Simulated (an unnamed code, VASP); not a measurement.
**Two plane-wave programs on CsCl**

Contents of INCAR:

```
SYSTEM = CsCl
  ALGO = Normal
  EDIFF = 1E-8
  ENCUT = 400
  GGA = PE
  GGA_COMPAT = .FALSE.
  ISIF = 2
  ISMEAR = -1
  LASPH = .TRUE.
  LCHARG = .FALSE.
  LEFG = .TRUE.
  LREAL = .FALSE.
  LWAVE = .FALSE.
  NBANDS = 15
  NELM = 120
  PREC = Accurate
  SIGMA = 0.03
```

The input KPOINTS:

```
k-points
0
G
  6 6 6
  0 0 0
```

Contents of POSCAR:

```
CsCl
1.0
    4.0531051414      0.0000000000      0.0000000000
    0.0000000000      4.0531051414      0.0000000000
    0.0000000000      0.0000000000      4.0531051414
Cs Cl
1 1
Direct
    0.0000000000      0.0000000000      0.0000000000
    0.5000000000      0.5000000000      0.5000000000
```

Input for the unnamed code:

```yaml
crystal:
  lattice:
    - [4.0531051414, 0.0, 0.0]
    - [0.0, 4.0531051414, 0.0]
    - [0.0, 0.0, 4.0531051414]
  atoms:
    - { symbol: Cs, position: [0.0, 0.0, 0.0] }
    - { symbol: Cl, position: [0.5, 0.5, 0.5] }
kpoints:
  mp_grid: { grid: [6, 6, 6] }
scf:
  occupations: { method: fermi_dirac, width: 0.03 }
hamiltonian:
  xc: pbe
  pseudopotentials: { kind: paw }
output:
  forces: true
  stress: true
  eigenvalues: true
  efg: { contact_densities: true }
```

Change from the starting cell: volume scaled by 0.95, PAW files.

Alike in both runs: task electric field gradients; functional PBE; k mesh 6 × 6 × 6; occupations fermi-dirac, width 0.03 eV; no spin polarisation.

|  | VASP | unnamed code |
| --- | --- | --- |
| version | VASP 6.6.1 | unnamed code |
| potentials or method | VASP PAW PBE potentials, release 64 (Cs_sv, Cl) | PAW with the unnamed code's default frozen-core files, scalar-relativistic |
| plane-wave cutoff (eV) | 400 | 420 |
| valence electrons in the cell | 16 | 16 |

```csv
,VASP,unnamed code,unnamed code less VASP
gap on the k mesh at the Fermi level (eV),5.34,5.35,+0.012
pressure (GPa),2.2,2.1,-0.04
```

Spin-orbit coupling is off throughout.
